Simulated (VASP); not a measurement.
A run of VASP 6.6.1 is set up as follows.

The input INCAR:

```
SYSTEM = GaN
PREC = Accurate
ENCUT = 520
EDIFF = 1E-8
ISMEAR = 0
SIGMA = 0.01
LREAL = .FALSE.
LASPH = .TRUE.
NELM = 60
ALGO = Normal
ISIF = 2
LWAVE = .FALSE.
LCHARG = .FALSE.
METAGGA = R2SCAN
LMIXTAU = .TRUE.
LCALCEPS = .TRUE.
```

The input KPOINTS:

```
Automatic mesh
0
G
  9 9 4
  0 0 0
```

Contents of POSCAR:

```
GaN
1.0
    3.0558234011      0.0000000000      0.0000000000
   -1.5279117005      2.6464206948      0.0000000000
    0.0000000000      0.0000000000      4.9762802201
Ga N
2 2
Direct
    0.3333333333      0.6666666667     -0.0007309704
    0.6666666667      0.3333333333      0.4992690296
    0.3333333333      0.6666666667      0.3757309704
    0.6666666667      0.3333333333      0.8757309704
```

Potentials or basis: VASP PAW PBE potentials, release 64 (Ga_d, N).

The run is started by

```sh
$ cat potpaw_PBE.64/Ga_d/POTCAR potpaw_PBE.64/N/POTCAR > POTCAR
$ mpirun -np 1 vasp_std > vasp.out
```

Estimate the electronic dielectric tensor (diagonal).

4.89, 4.89, 5.03.

Predict the Born charges (mean of the diagonal).

Ga +2.61; N -2.61 e.

Predict the band gap on the k mesh.

3.19 eV.

Electronic dielectric tensor:
```
4.89 0.00 0.00
0.00 4.89 0.00
0.00 0.00 5.03
```

Caveat: the cell differs from its parent crystal (strain -4.0%).

Timing: the VASP run behind this (4 atoms in its input) took 28 min (wall time) on one MPI rank of Intel Xeon 6975P-C (Granite Rapids). The host was shared with other jobs.
